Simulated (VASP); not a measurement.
# SrRh (R-3m) in VASP: single point with r2SCAN

Aim: the single point of SrRh with r2SCAN.

All numbers are computed with VASP 6.6.1; they aren't measurements. Logs are shortened: lines on timing, memory, paths and dates and some standing lists are left out, and cuts for length are marked.

### 1 The cell of the first run

It takes space group R-3m (No. 166, trigonal). The conventional cell has a = 3.173 Å, b = 3.173 Å, c = 15.159 Å, α = 90.00°, β = 90.00°, γ = 120.00°. Sr (site symmetry -3m) has 6 Rh at 3.12 Å and 6 Sr at 3.17 Å within 4.1 Å. Rh (site symmetry -3m) has 6 Sr at 3.12 Å and 6 Rh at 3.17 Å within 4.1 Å.

### 2 Single point, r2SCAN

File POSCAR:

```
SrRh
1.0
    1.5864282654      0.9159247861      5.0530678085
   -1.5864282654      0.9159247861      5.0530678085
    0.0000000000     -1.8318495722      5.0530678085
Sr Rh
1 1
Direct
    0.0000000000      0.0000000000      0.0000000000
    0.5000000000      0.5000000000      0.5000000000
```

File INCAR.step1:

```
SYSTEM = SrRh
PREC     = Accurate       ! precision mode
ENCUT    = 550            ! plane-wave cutoff, eV
ISMEAR   = 0              ! smearing method
SIGMA    = 0.1            ! smearing width, eV
LREAL    = .FALSE.        ! projectors in reciprocal space
LASPH    = .TRUE.         ! aspherical terms in the spheres
NELM     = 120            ! most SCF steps
NBANDS   = 20             ! bands
GGA      = PE             ! functional
ALGO     = Normal         ! electronic algorithm
EDIFF    = 1E-5           ! SCF threshold, eV
LWAVE    = .TRUE.         ! write WAVECAR
LCHARG   = .FALSE.        ! write CHGCAR
GGA_COMPAT= .FALSE.
```

File INCAR.step2:

```
SYSTEM = SrRh
PREC     = Accurate       ! precision mode
ENCUT    = 550            ! plane-wave cutoff, eV
EDIFF    = 1E-6           ! SCF threshold, eV
ISMEAR   = 0              ! smearing method
SIGMA    = 0.1            ! smearing width, eV
LREAL    = .FALSE.        ! projectors in reciprocal space
LASPH    = .TRUE.         ! aspherical terms in the spheres
NELM     = 120            ! most SCF steps
ALGO     = Normal         ! electronic algorithm
ISIF     = 2              ! what is computed and relaxed
LWAVE    = .FALSE.        ! write WAVECAR
LCHARG   = .FALSE.        ! write CHGCAR
METAGGA  = R2SCAN         ! meta-GGA
LMIXTAU  = .TRUE.       
NBANDS   = 20             ! bands
ISTART   = 1            
GGA_COMPAT= .FALSE.
```

File KPOINTS:

```
Automatic mesh
0
G
  6 6 6
  0 0 0
```

Potentials or basis: VASP PAW PBE potentials, release 64 (Sr_sv, Rh_pv).

Started as:

```console
cat potpaw_PBE.64/Sr_sv/POTCAR potpaw_PBE.64/Rh_pv/POTCAR > POTCAR
cp INCAR.step1 INCAR
mpirun -np 1 vasp_std > vasp.out
cp INCAR.step2 INCAR
mpirun -np 1 vasp_std > vasp.out
```

OUTCAR:

```text
SYSTEM = SrRh
   PREC = Accurate
   ENCUT = 550
   EDIFF = 1E-6
   ISMEAR = 0
   LREAL = .FALSE.
   LASPH = .TRUE.
   NELM = 120
   ISIF = 2
   METAGGA = R2SCAN
   ISTART = 1

 ion  position               nearest neighbor table
   1  0.000  0.000  0.000-   2 3.12   2 3.12   2 3.12   2 3.12   2 3.12   2 3.12
   2  0.500  0.500  0.500-   1 3.12   1 3.12   1 3.12   1 3.12   1 3.12   1 3.12

  LATTYP: Found a trigonal (rhomboedric) cell.
 ALAT       =     5.3748643827
 COS(alpha) =     0.8257648184

  Lattice vectors:

 A1 = (   1.5864282654,   0.9159247861,   5.0530678085)
 A2 = (  -1.5864282654,   0.9159247861,   5.0530678085)
 A3 = (   0.0000000000,  -1.8318495722,   5.0530678085)

Analysis of symmetry for initial positions (statically):
=====================================================================
 Subroutine PRICEL returns:
 Original cell was already a primitive cell.

 Routine SETGRP: Setting up the symmetry group for a
 trigonal (rhombohedral) supercell.

 Subroutine GETGRP returns: Found 12 space group operations
 (whereof 12 operations were pure point group operations)
 out of a pool of 12 trial point group operations.

The static configuration has the point symmetry D_3d.

Analysis of symmetry for dynamics (positions and initial velocities):
=====================================================================
 Subroutine PRICEL returns:
 Original cell was already a primitive cell.

 Routine SETGRP: Setting up the symmetry group for a
 trigonal (rhombohedral) supercell.

 Subroutine GETGRP returns: Found 12 space group operations
 (whereof 12 operations were pure point group operations)
 out of a pool of 12 trial point group operations.

The dynamic configuration has the point symmetry D_3d.

 Subroutine INISYM returns: Found 12 space group operations
 (whereof 12 operations are pure point group operations),
 and found     1 'primitive' translations

----------------------------------------------------------------------------------------

                                     Primitive cell

  volume of cell :      44.0541

  direct lattice vectors                    reciprocal lattice vectors
     1.586428265  0.915924786  5.053067808     0.315173406  0.181965451  0.065966527
    -1.586428265  0.915924786  5.053067808    -0.315173406  0.181965451  0.065966527
     0.000000000 -1.831849572  5.053067808     0.000000000 -0.363930902  0.065966527

  length of vectors
     5.374864383  5.374864383  5.374864383     0.369861168  0.369861168  0.369861168

  position of ions in fractional coordinates (direct lattice)
     0.000000000  0.000000000  0.000000000
     0.500000000  0.500000000  0.500000000

  ion indices of the primitive-cell ions
   primitive index   ion index
                 1           1
                 2           2

----------------------------------------------------------------------------------------

 KPOINTS: Automatic mesh

Automatic generation of k-mesh.
 Grid dimensions read from file:
 generate k-points for:    6    6    6

 Generating k-lattice:

  Cartesian coordinates                     Fractional coordinates (reciprocal lattice)
     0.052528901  0.030327575  0.010994421     0.166666667  0.000000000  0.000000000
    -0.052528901  0.030327575  0.010994421     0.000000000  0.166666667  0.000000000
     0.000000000 -0.060655150  0.010994421     0.000000000  0.000000000  0.166666667

  Length of vectors
     0.061643528  0.061643528  0.061643528

  Shift w.r.t. Gamma in fractional coordinates (k-lattice)
     0.000000000  0.000000000  0.000000000

 Subroutine IBZKPT returns following result:
 ===========================================

 Found     32 irreducible k-points:

 Following reciprocal coordinates:
            Coordinates               Weight
  0.000000  0.000000  0.000000      1.000000
  0.166667  0.000000  0.000000      6.000000
  0.333333 -0.000000  0.000000      6.000000
  0.500000  0.000000 -0.000000      3.000000
  0.166667  0.166667  0.000000      6.000000
  0.333333  0.166667 -0.000000     12.000000
[... 16 lines left out ...]
  0.500000  0.500000  0.166667      6.000000
 -0.333333  0.500000  0.166667     12.000000
 [... further k-points ...]
   k-points           NKPTS =     32   k-points in BZ     NKDIM =     32   number of bands    NBANDS=     20
   number of dos      NEDOS =    301   number of ions     NIONS =      2
   total plane-waves  NPLWV =  74088
   dimension x,y,z NGX =    42 NGY =   42 NGZ =   42
   dimension x,y,z NGXF=    84 NGYF=   84 NGZF=   84
   ions per type =               1   1
   NGX,Y,Z   is equivalent  to a cutoff of  12.99, 12.99, 12.99 a.u.
   NGXF,Y,Z  is equivalent  to a cutoff of  25.98, 25.98, 25.98 a.u.
 SYSTEM =  SrRh
   PREC   = accura    normal or accurate (medium, high low for compatibility)
   ISTART =      1    job   : 0-new  1-cont  2-samecut
   ICHARG =      0    charge: 1-file 2-atom 10-const
   ISPIN  =      1    spin polarized calculation?
   LNONCOLLINEAR =      F non collinear calculations
   LSORBIT =      F    spin-orbit coupling
   LASPH  =      T    aspherical Exc in radial PAW
   ENCUT  =  550.0 eV  40.42 Ry    6.36 a.u.  10.28 10.28 10.28*2*pi/ulx,y,z
   NELM   =    120;   NELMIN=  2; NELMDL=  0     # of ELM steps
   EDIFF  = 0.1E-05   stopping-criterion for ELM
   LREAL  =      F    real-space projection
   EDIFFG = 0.1E-04   stopping-criterion for IOM
   NSW    =      0    number of steps for IOM
   IBRION =     -1    ionic relax: 0-MD 1-quasi-New 2-CG
   NFREE  =      0    steps in history (QN), initial steepest desc. (CG)
   ISIF   =      2    stress and relaxation
   ISYM   =      2    0-nonsym 1-usesym 2-fastsym
   POTIM  = 0.5000    time-step for ionic-motion
   TEBEG  =    0.0;   TEEND  =   0.0 temperature during run
   PSTRESS=    0.0 pullay stress
   NELECT =      25.0000    total number of electrons
   NUPDOWN=      -1.0000    fix difference up-down
   EMIN   =  10.00;   EMAX   =-10.00  energy-range for DOS
   EFERMI =   0.00;   METHOD = LEGACY
   ISMEAR =     0;   SIGMA  =   0.10  broadening in eV -4-tet -1-fermi 0-gaus
   EFERMI_NEDOS =   21; number of points for ismear=-14 and -15
   IALGO  =     38    algorithm
   IMIX   =      4    mixing-type and parameters
     AMIX     =   0.40;   BMIX     =  1.00
     AMIX_MAG =   1.60;   BMIX_MAG =  1.00
  volume/ion in A,a.u.               =      22.03       148.65
  Fermi-wavevector in a.u.,A,eV,Ry     =   1.355374  2.561286 24.994445  1.837040
  Thomas-Fermi vector in A             =   2.482467
   LORBIT       =      0    0 simple, 1 ext, 2 COOP (PROOUT), +10 PAW based schemes
   METAGGA = R2SCAN    functional components
   LHFCALC =     F    Hartree Fock is set to
   AEXX    =    0.0000 exact exchange contribution
   IVDW    =     0    specifies the selected vdW correction
   LEPSILON=     F    determine dielectric tensor
   LRPA    =     F    only Hartree local field effects (RPA)
 non-spin polarized calculation
 Gauss-broadening in eV      SIGMA  =   0.10
  energy-cutoff  :      550.00
  volume of cell :       44.05
 maximum number of plane-waves:      1312
 NGX is ok and might be reduce to    42

 number of electron      25.0000001 magnetization

 Free energy of the ion-electron system (eV)
  ---------------------------------------------------
  ext. energy  EPLUGINS =         0.00000000
  ---------------------------------------------------
  free energy    TOTEN  =       -38.22633312 eV

  energy without entropy =      -38.21286151  energy(sigma->0) =      -38.21959732

 E-fermi :   5.7872     XC(G=0): -11.6533

 val. band max:        5.7388465019   @ k =   0.5000   0.5000   0.1667
 cond. band min:       5.7977121526   @ k =   0.5000   0.3333   0.1667
 fundamental gap:      0.0588656508
 Fermi energy:         5.7871503732

 k-point     1 :       0.0000    0.0000    0.0000
  band No.  band energies     occupation
      1     -40.9603      2.00000
      2     -40.9083      2.00000
      3     -40.9083      2.00000
      4     -31.4710      2.00000
      5     -12.6619      2.00000
      6     -12.0104      2.00000
[... 12 lines left out ...]
     19      13.9224      0.00000
     20      17.1594      0.00000

 k-point     2 :       0.1667    0.0000    0.0000
  band No.  band energies     occupation
      1     -40.9569      2.00000
      2     -40.9340      2.00000
      3     -40.9148      2.00000
      4     -31.3853      2.00000
      5     -12.5852      2.00000
      6     -12.5721      2.00000
[... 12 lines left out ...]
     19      14.1864      0.00000
     20      17.3707      0.00000

 k-point     3 :       0.3333   -0.0000    0.0000
  band No.  band energies     occupation
      1     -40.9851      2.00000
      2     -40.9502      2.00000
      3     -40.9277      2.00000
      4     -31.2077      2.00000
      5     -13.6076      2.00000
      6     -12.3866      2.00000
[... 12 lines left out ...]
     19      13.7932      0.00000
     20      16.6830      0.00000

 k-point     4 :       0.5000    0.0000   -0.0000
  band No.  band energies     occupation
      1     -41.0105      2.00000
      2     -40.9468      2.00000
      3     -40.9341      2.00000
      4     -31.1157      2.00000
      5     -14.0738      2.00000
      6     -12.4762      2.00000
[... 12 lines left out ...]
     19      15.6025      0.00000
     20      15.6643      0.00000

 k-point     5 :       0.1667    0.1667    0.0000
  band No.  band energies     occupation
      1     -40.9570      2.00000
      2     -40.9340      2.00000
      3     -40.9148      2.00000
      4     -31.3850      2.00000
      5     -12.5883      2.00000
      6     -12.5719      2.00000
[... 12 lines left out ...]
     19      13.7455      0.00000
     20      17.2935      0.00000

 k-point     6 :       0.3333    0.1667   -0.0000
  band No.  band energies     occupation
      1     -40.9676      2.00000
      2     -40.9519      2.00000
      3     -40.9293      2.00000
      4     -31.2530      2.00000
      5     -13.2595      2.00000
      6     -12.4349      2.00000
[... 12 lines left out ...]
     19      14.3510      0.00000
     20      17.6517      0.00000

 k-point     7 :       0.5000    0.1667    0.0000
  band No.  band energies     occupation
      1     -40.9976      2.00000
      2     -40.9471      2.00000
      3     -40.9468      2.00000
      4     -31.1166      2.00000
      5     -13.8284      2.00000
      6     -12.7848      2.00000
[... 12 lines left out ...]
     19      15.3363      0.00000
     20      16.9368      0.00000
[... 277 lines left out ...]
 k-point    20 :       0.5000    0.3333    0.1667
  band No.  band energies     occupation
      1     -40.9675      2.00000
      2     -40.9522      2.00000
      3     -40.9293      2.00000
      4     -31.2520      2.00000
      5     -13.2529      2.00000
      6     -12.4498      2.00000
[... 12 lines left out ...]
     19      13.1318      0.00000
     20      17.3654      0.00000

 k-point    21 :      -0.3333    0.3333    0.1667
  band No.  band energies     occupation
      1     -40.9976      2.00000
      2     -40.9471      2.00000
      3     -40.9469      2.00000
      4     -31.1168      2.00000
      5     -13.8204      2.00000
      6     -12.7856      2.00000
[... 12 lines left out ...]
     19      13.8119      0.00000
     20      16.5514      0.00000

 k-point    22 :      -0.1667    0.3333    0.1667
  band No.  band energies     occupation
      1     -40.9976      2.00000
      2     -40.9471      2.00000
      3     -40.9467      2.00000
      4     -31.1173      2.00000
      5     -13.8241      2.00000
      6     -12.7843      2.00000
[... 12 lines left out ...]
     19      14.9922      0.00000
     20      16.8397      0.00000

 k-point    23 :       0.5000    0.5000    0.1667
  band No.  band energies     occupation
      1     -40.9850      2.00000
      2     -40.9504      2.00000
      3     -40.9277      2.00000
      4     -31.2076      2.00000
      5     -13.5916      2.00000
      6     -12.3881      2.00000
[... 12 lines left out ...]
     19      13.1589      0.00000
     20      16.4681      0.00000

 k-point    24 :      -0.3333    0.5000    0.1667
  band No.  band energies     occupation
      1     -40.9975      2.00000
      2     -40.9471      2.00000
      3     -40.9469      2.00000
      4     -31.1173      2.00000
      5     -13.8141      2.00000
      6     -12.7857      2.00000
[... 12 lines left out ...]
     19      14.4047      0.00000
     20      15.4323      0.00000

 [... further k-points ...]
[... 5 lines left out ...]
  --------------------------------------------------------------------------------------
  -------------------------------------------------------------------------------------
  Total        2.0192856      2.0192856     -4.1381459      0.0000000     -0.0000000      0.0000000
  in kB       73.4381466     73.4381466   -150.4976629      0.0000000     -0.0000000      0.0000000
  external PRESSURE =      -1.2071232 kB  Pullay stress =       0.0000000 kB

 VOLUME and BASIS-vectors are now :
 -----------------------------------------------------------------------------
  energy-cutoff  :      550.00
  volume of cell :       44.05
      direct lattice vectors                 reciprocal lattice vectors
     1.586428265  0.915924786  5.053067808     0.315173406  0.181965451  0.065966527
    -1.586428265  0.915924786  5.053067808    -0.315173406  0.181965451  0.065966527
     0.000000000 -1.831849572  5.053067808     0.000000000 -0.363930902  0.065966527

 POSITION                                       TOTAL-FORCE (eV/Angst)
 -----------------------------------------------------------------------------------
      0.00000      0.00000      0.00000        -0.000000      0.000000     -0.000000
      0.00000      0.00000      7.57960         0.000000      0.000000      0.000000
 -----------------------------------------------------------------------------------
    total drift:                                0.000000     -0.000000     -0.000000

  FREE ENERGIE OF THE ION-ELECTRON SYSTEM (eV)
  ---------------------------------------------------
  free  energy   TOTEN  =       -38.2263331232 eV

  energy  without entropy=      -38.2128615142  energy(sigma->0) =      -38.21959732
```

It took 8.9 min on 1 thread of Intel Xeon (Emerald Rapids), shared host; peak memory 0.3 GiB.

Results:

* Free energy: -38.2263 eV
* Pressure: -0.1 GPa
* Band gap on the k mesh: zero (an odd number of electrons rules out a gap without spin polarisation)

Stress tensor (GPa, compression positive):
```
  7.34   0.00   0.00
  0.00   7.34   0.00
  0.00   0.00 -15.05
```

Caveat: the k points lie up to 0.39 Å⁻¹ apart, too coarse for converged energies and pressures of a metal; the PAW data sets were made with another functional, which shifts forces and pressure a little.

The gap in the log of VASP goes by the Fermi energy; the results here count the filled bands.